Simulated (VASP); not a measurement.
Wanted: the native input for a VASP 6.6.1 run.

* Task: single point
* Functional: PBE
* Potentials or basis: VASP PAW PBE potentials, release 64 (Ag, O)
* Cutoff: 520 eV
* k mesh: 4 × 4 × 6
* Occupations: gaussian, width 0.1 eV
* Spin: no spin polarisation
* Dipole correction: no
* Further INCAR settings: ALGO = Normal; EDIFF = 1e-06; NBANDS = 28

The structure of Ag3O lies in POSCAR:

```
Ag3O
1.0
    5.3266068700      0.0000000000      0.0000000000
    0.0000000000      5.3266068700      0.0000000000
    0.0000000000      0.0000000000      2.9151238500
Ag O
3 1
Direct
    0.0000000000      0.5000000000      0.5000000000
    0.5000000000      0.0000000000      0.5000000000
    0.0000000000      0.0000000000      0.0000000000
    0.5000000000      0.5000000000      0.5000000000
```

The input as run:

INCAR

```
SYSTEM = Ag3O
PREC = Accurate
ENCUT = 520
EDIFF = 1E-6
ISMEAR = 0
SIGMA = 0.1
LREAL = .FALSE.
LASPH = .TRUE.
NELM = 100
ALGO = Normal
ISIF = 2
LWAVE = .FALSE.
LCHARG = .FALSE.
GGA = PE
NBANDS = 28
```

KPOINTS

```
regular mesh
0
G
  4 4 6
  0 0 0
```

Potentials or basis: VASP PAW PBE potentials, release 64 (Ag, O).

Launch:

```console
$ cat potpaw_PBE.64/Ag/POTCAR potpaw_PBE.64/O/POTCAR > POTCAR
$ mpirun -np 1 vasp_std > vasp.out
```

It gave:

The pressure is -10.7 GPa.

Caveat: an odd number of electrons without spin polarisation forces a metal; a magnetic or distorted state may lie lower.

Wall time 37 s on 1 thread of Intel(R) Xeon(R) Platinum 8259CL CPU @ 2.50GHz (Skylake/Cascade Lake), with other jobs on the host, peak memory 0.2 GiB.
